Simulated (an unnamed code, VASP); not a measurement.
## One calculation of Si7PdC8, two programs

```
Pd Si C
1.0
     0.00000    4.35800    4.35800
     4.35800    0.00000    4.35800
     4.35800    4.35800    0.00000
Pd Si C
1 7 8
Direct
  0.99851 0.00148 0.00013
  0.99598 0.99940 0.50237
  0.99602 0.50396 0.99776
  0.99602 0.50395 0.50237
  0.50062 0.99942 0.99774
  0.50059 0.99944 0.50229
  0.50064 0.50396 0.99774
  0.49829 0.50171 0.50005
  0.13313 0.13652 0.13489
  0.13306 0.13648 0.59570
  0.13319 0.59708 0.13491
  0.12399 0.62646 0.62483
  0.59405 0.13647 0.13475
  0.62304 0.12741 0.62481
  0.62307 0.62647 0.12574
  0.62307 0.62649 0.62480
```

Alike in both runs: functional PBEsol; k mesh 3 × 3 × 3; occupations gaussian, width 0.05 eV; collinear spin; Hubbard terms Pd d U = 2.0 eV.

The unnamed code relaxed the structure, and its values are those at the end. VASP's run is a single point on that final structure, the one shown.

|  | VASP | unnamed code |
| --- | --- | --- |
| version | VASP 6.6.1 | unnamed code |
| potentials or method | VASP PAW PBE potentials, release 64 (Pd_sv_GW, Si, C) | scalar-relativistic, plane waves, PAW |
| plane-wave cutoff (eV) | 700 | 420 |
| valence electrons in the cell | 78 | 78 |

|  | VASP | unnamed code | unnamed code less VASP |
| --- | --- | --- | --- |
| gap on the k mesh at the Fermi level (eV) | none | none | - |
| pressure (GPa) | 7.4 | 7.5 | +0.09 |
| rms of the force components (eV/Å) | 0.059 | 0.002 | -0.0572 |
| net moment per atom (μB) | 0.00 | 0.00 | 0.000 |

VASP's potentials were made for PBE, not for PBEsol. The programs project onto different local orbitals, so the same U acts differently, and such runs can settle in different states. A gap of «none» marks a metal or a gap that the smearing closes. The unnamed code's warnings: filled band counts differ across k points, seeded moment not kept, stress scf threshold loose.

The k mesh is coarse, so the values compare programs but aren't converged.

Run times:

|  | unnamed code | VASP |
| --- | --- | --- |
| wall time | 27 s | not given |
| run on | 4 threads | 1 core |
| processor | Intel Xeon 6975P-C (Granite Rapids) | Intel Xeon Platinum 8488C (Sapphire Rapids) |
| launch command | `dft run input.yaml --threads 4 --pin off --max-ram 8192MiB --backend cpu --events-out ev --progress --plain --runs-dir out` | `mpirun -np 1 vasp_std > vasp.out` |

Each run was timed once on a host shared with other jobs, which can slow it. The unnamed code's time covers its whole relaxation, of 5 steps. The unnamed code was a development build.
